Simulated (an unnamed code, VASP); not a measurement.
## One calculation of NiO, two programs

File INCAR:

```
PREC = Accurate ; ENCUT = 600
EDIFF = 1E-6 ; ISMEAR = 0
SIGMA = 0.05 ; LREAL = F
LASPH = T ; NELM = 200
ALGO = Normal ; ISIF = 2
LWAVE = F ; LCHARG = T
ISPIN = 2 ; MAGMOM = 1.85 0.27
LORBIT = 11 ; LMAXMIX = 4
LDAU = T ; LDAUTYPE = 2
LDAUL = 2 -1 ; LDAUU = 6.2 0
LDAUJ = 0 0 ; LDAUPRINT = 1
GGA = CA ; LELF = T
LVHAR = T ; NBANDS = 19
GGA_COMPAT = F
```

KPOINTS

```
regular mesh
0
Gamma
  10 10 10
```

Contents of POSCAR:

```
NiO
1.0
    0.0000000000      2.0714070722      2.0714070722
    2.0714070722      0.0000000000      2.0714070722
    2.0714070722      2.0714070722      0.0000000000
Ni O
1 1
Direct
    0.0000000000      0.0000000000      0.0000000000
    0.5000000000      0.5000000000      0.5000000000
```

Input for the unnamed code:

```yaml
crystal:
  lattice:
    - [0.0, 2.0714070722, 2.0714070722]
    - [2.0714070722, 0.0, 2.0714070722]
    - [2.0714070722, 2.0714070722, 0.0]
  atoms:
    - { symbol: Ni, position: [0.0, 0.0, 0.0], spin: 1.85 }
    - { symbol: O, position: [0.5, 0.5, 0.5] }
basis:
  ecutwfc: 420
  ecutrho_ratio: 4
kpoints:
  mp_grid: { grid: [10, 10, 10] }
hamiltonian:
  xc: lda
  hubbard:
    sites:
      - { species: Ni, l: d, u_eff: 6.2, starting_ns: start.occupation_matrices }
    ns_hold: { iters: 6 }
scf:
  occupations: { method: gaussian, width: 0.05 }
  lower_state_search: "off"
output:
  forces: true
  stress: true
  eigenvalues: true
  populations: true
  hubbard: { sites: [{ species: Ni, l: d }] }
magnetization:
  spin_polarized: true
```

Alike in both runs: task single point; functional LDA; k mesh 10 × 10 × 10; occupations gaussian, width 0.05 eV; collinear spin; Hubbard terms Ni d U = 6.2 eV.

|  | VASP | unnamed code |
| --- | --- | --- |
| version | VASP 6.6.1 | unnamed code |
| potentials or method | VASP PAW LDA potentials, release 64 (Ni, O) | scalar-relativistic, plane waves, PAW |
| plane-wave cutoff (eV) | 600 | 420 |
| valence electrons in the cell | 16 | 24 |

The unnamed code gave:

- gap on the k mesh at the Fermi level (eV): 1.49
- least direct gap on the mesh (eV): 2.26
- pressure (GPa): 0.0
- net moment per atom (μB): 1.00
- size of the moment on the site where the two differ most (μB): 1.68

Question: Estimate VASP's values.

Answer: gap on the k mesh at the Fermi level (eV): 1.73; least direct gap on the mesh (eV): 2.49; pressure (GPa): -12.7; net moment per atom (μB): 1.00; size of the moment on the site where the two differ most (μB): 1.78.

LDA's correlation is that of Perdew and Zunger in VASP and of Perdew and Wang (1992) in the unnamed code. Site moments also hang on the region over which each program counts them. The programs project onto different local orbitals, so the same U acts differently, and such runs can settle in different states. VASP's potentials hold 16 valence electrons a cell and the unnamed code's 24, so a difference there can come from the potentials and not from the codes.

Cost of the runs:

|  | unnamed code | VASP |
| --- | --- | --- |
| wall time | 1.6 s | not given |
| run on | 4 threads | 1 core |
| processor | Arm Neoverse V1 | Intel Xeon 8259CL |
| launch command | `dft run input.yaml --threads 4 --pin off --max-ram 8192MiB --backend cpu --events-out ev --progress --plain --runs-dir out` | `mpirun -np 1 vasp_std > vasp.out` |

Each run was timed once on a host shared with other jobs, which can slow it. A time includes anything else that the run computed. The unnamed code was a development build.
